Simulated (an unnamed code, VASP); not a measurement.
**Mg3ZnTe4 in VASP and in the unnamed code**

Contents of INCAR:

```
PREC = Accurate
ENCUT = 600
EDIFF = 1E-7
ISMEAR = 0
SIGMA = 0.02
LREAL = False
LASPH = True
NELM = 80
ALGO = Normal
ISIF = 3
LWAVE = False
LCHARG = False
GGA = PE
IBRION = 2
NSW = 100
EDIFFG = -0.01
```

KPOINTS

```
regular mesh
0
Gamma
  6 6 2
```

POSCAR

```
Mg3ZnTe4
1.0
    4.5484781272      0.0000000000      0.0000000000
    0.0000000000      4.5484781272      0.0000000000
    0.0000000000      0.0000000000     12.8251611125
Mg Zn Te
3 1 4
Direct
    0.0000000000      0.0000000000      0.7565007481
    0.5000000000      0.5000000000      0.5000000000
    0.0000000000      0.0000000000      0.2434992519
    0.5000000000      0.5000000000      0.0000000000
    0.5000000000      0.0000000000      0.6282893756
    0.0000000000      0.5000000000      0.3717106244
    0.5000000000      0.0000000000      0.1150876027
    0.0000000000      0.5000000000      0.8849123973
```

Input for the unnamed code:

```yaml
crystal:
  lattice:
    - [4.5484781272, 0.0, 0.0]
    - [0.0, 4.5484781272, 0.0]
    - [0.0, 0.0, 12.8251611125]
  atoms:
    - { symbol: Mg, position: [0.0, 0.0, 0.7565007481] }
    - { symbol: Mg, position: [0.5, 0.5, 0.5] }
    - { symbol: Mg, position: [0.0, 0.0, 0.2434992519] }
    - { symbol: Zn, position: [0.5, 0.5, 0.0] }
    - { symbol: Te, position: [0.5, 0.0, 0.6282893756] }
    - { symbol: Te, position: [0.0, 0.5, 0.3717106244] }
    - { symbol: Te, position: [0.5, 0.0, 0.1150876027] }
    - { symbol: Te, position: [0.0, 0.5, 0.8849123973] }
basis:
  ecutwfc: 420
kpoints:
  mp_grid: { grid: [6, 6, 2] }
hamiltonian:
  xc: pbe
scf:
  occupations: { method: gaussian, width: 0.02 }
output:
  forces: true
  stress: true
  eigenvalues: true
relax:
  adjacent_minimum: "off"
  f_tol: 0.01
  max_steps: 80
  cell: { stress_tol: 0.05 }
```

Alike in both runs: task relaxation of cell and atoms; functional PBE; k mesh 6 × 6 × 2; occupations gaussian, width 0.02 eV; no spin polarisation.

```csv
,VASP,unnamed code
version,VASP 6.6.1,unnamed code
potentials or method,"VASP PAW PBE potentials, release 64 (Mg, Zn, Te), cutoff 600 eV","scalar-relativistic, plane waves, PAW"
valence electrons in the cell,42,106
```

The unnamed code gave:

| Quantity | Value |
| --- | --- |
| gap on the k mesh at the Fermi level, each at its own relaxed structure (eV) | 1.82 |
| relaxed volume (Å³/atom) | 33.20 |
| relaxed cell length with the largest relative difference (Å) | 4.533 |

Question: What did VASP give for the same quantities?

Answer: gap on the k mesh at the Fermi level, each at its own relaxed structure (eV): 1.81; relaxed volume (Å³/atom): 33.20; relaxed cell length with the largest relative difference (Å): 4.534.

VASP's potentials hold 42 valence electrons a cell and the unnamed code's 106, so a difference there can come from the potentials and not from the codes.

Neither program's run includes spin-orbit coupling.

How long it took:

- unnamed code: 71 s of wall time on 1 thread of an Intel Xeon 6975P-C (Granite Rapids), started by `dft run input.yaml --threads 1 --pin off --max-ram 2560MiB --backend cpu --events-out ev --progress --plain --runs-dir out`.

Each run was timed once on a host shared with other jobs, which can slow it. The unnamed code's time covers its whole relaxation, of 5 steps. The unnamed code was a development build.
